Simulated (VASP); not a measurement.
A run of VASP 6.6.1 is set up as follows.

The input INCAR:

```
PREC = Accurate
ENCUT = 400
EDIFF = 1E-6
ISMEAR = 0
SIGMA = 0.05
LREAL = F
LASPH = T
NELM = 120
ALGO = Normal
ISIF = 2
LWAVE = F
LCHARG = F
LDIPOL = T
IDIPOL = 3
DIPOL = 0.5 0.5 0.362
GGA = PE
IVDW = 12
NBANDS = 26
GGA_COMPAT = F
NELMDL = -8
```

KPOINTS

```
Automatic mesh
0
Gamma
  9 9 1
```

POSCAR

```
GaAs
1.0
    4.0241507464      0.0000000000      0.0000000000
   -2.0120753732      3.4850167751      0.0000000000
    0.0000000000      0.0000000000     18.6752064610
Ga As
2 2
Direct
    0.3333333333      0.6666666667      0.2724255414
    1.0000000000      0.0000000000      0.4827366423
    0.6666666667      0.3333333333      0.2409611915
    0.6666666667      0.3333333333      0.4512722924
```

Potentials or basis: VASP PAW PBE potentials, release 64 (Ga_d, As).

The run is started by

```bash
$ cat potpaw_PBE.64/Ga_d/POTCAR potpaw_PBE.64/As/POTCAR > POTCAR
$ mpirun -np 1 vasp_std > vasp.out
```

Estimate the dispersion energy per atom.

-0.192 eV.

Estimate the largest force.

0.174 eV/Å.

Estimate the band gap on the k mesh.

0.40 eV (least direct gap 0.91 eV).

Forces on the atoms (eV/Å):
```
Ga   0.000  0.000  0.054
Ga   0.000  0.000  0.174
As   0.000  0.000 -0.161
As   0.000  0.000 -0.067
```

Caveat: the cell differs from its parent crystal (layers slid over each other); semilocal functionals underestimate gaps, and a narrow one can read as zero.

Timing: the PBE+D3(BJ) single point behind this (4 atoms in its input) took 1.8 min of wall time on one MPI rank of Intel Xeon 8481C. The host was shared, so the time is rough.
